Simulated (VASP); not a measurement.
Here is a VASP 6.6.1 calculation.

File INCAR:

```
PREC = Accurate
ENCUT = 500
EDIFF = 1E-6
ISMEAR = 0
SIGMA = 0.02
LREAL = F
LASPH = T
NELM = 120
ALGO = Normal
ISIF = 2
LWAVE = F
LCHARG = F
GGA = PE
NBANDS = 16
GGA_COMPAT = F
```

KPOINTS

```
regular mesh
0
Gamma
  10 10 10
```

Contents of POSCAR:

```
CdTe
1.0
    0.0000000000      3.2414746152      3.2414746152
    3.2414746152      0.0000000000      3.2414746152
    3.2414746152      3.2414746152      0.0000000000
Cd Te
1 1
Direct
    0.0000000000      0.0000000000      0.0000000000
    0.2500000000      0.2500000000      0.2500000000
```

Potentials or basis: VASP PAW PBE potentials, release 64 (Cd, Te).

The run is started by

```console
$ cat potpaw_PBE.64/Cd/POTCAR potpaw_PBE.64/Te/POTCAR > POTCAR
$ mpirun -np 1 vasp_std > vasp.out
```

Problem. Predict the pressure.

Solution. 2.7 GPa.

Problem. Predict the band gap on the k mesh.

Solution. 0.77 eV.

Caveat: semilocal functionals underestimate gaps, and a narrow one can read as zero; spin-orbit coupling is left out, which moves the levels of the heavy elements.

Time and hardware: the PBE single point behind this (2 atoms in its input) took 46 s (wall time) on one MPI rank of Intel Xeon 8481C. The host was shared with other jobs.
